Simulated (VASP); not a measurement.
Input of a VASP 6.6.1 run:

INCAR

```
ALGO = Normal
EDIFF = 1E-6
ENCUT = 500
GGA = PS
GGA_COMPAT = False
ISIF = 2
ISMEAR = 0
IVDW = 12
LASPH = True
LCHARG = True
LELF = True
LREAL = False
LVHAR = True
LWAVE = False
NBANDS = 18
NELM = 120
PREC = Accurate
SIGMA = 0.15
```

KPOINTS

```
k-points
0
Gamma
  12 12 8
```

POSCAR

```
PtSe2
1.0
    3.8442346898      0.0000000000      0.0000000000
   -1.9221173449      3.3292048995      0.0000000000
    0.0000000000      0.0000000000      4.3793521586
Pt Se
1 2
Direct
    0.0000000000      0.0000000000      0.0000000000
    0.3333333333      0.6666666667      0.3369505729
    0.6666666667      0.3333333333      0.6630494271
```

Potentials or basis: VASP PAW PBE potentials, release 64 (Pt, Se).

Run with:

```bash
$ cat potpaw_PBE.64/Pt/POTCAR potpaw_PBE.64/Se/POTCAR > POTCAR
$ mpirun -np 1 vasp_std > vasp.out
```

**Question.** Estimate the dispersion energy per atom.

**Answer.** -0.464 eV.

**Question.** Estimate the pressure.

**Answer.** -7.7 GPa.

**Question.** What does it give for the band gap on the k mesh?

**Answer.** Zero (bands 11 and 12 overlap by 0.81 eV).

**Question.** What does it give for the largest force?

**Answer.** 3.387 eV/Å.

Forces in eV/Å, atoms in the order of the input:
```
Pt   0.000  0.000  0.000
Se   0.000  0.000 -3.387
Se   0.000  0.000  3.387
```

Caveat: the cell stands under tension; the PAW data sets were made with another functional, which shifts forces and pressure a little; spin-orbit coupling is left out, which moves the levels of the heavy elements.

Timing: the PBEsol+D3(BJ) single point behind this (3 atoms in its input) needed 1.7 min (wall time) on one MPI rank of Intel Xeon 8481C. The host was shared with other jobs, which can slow a run.
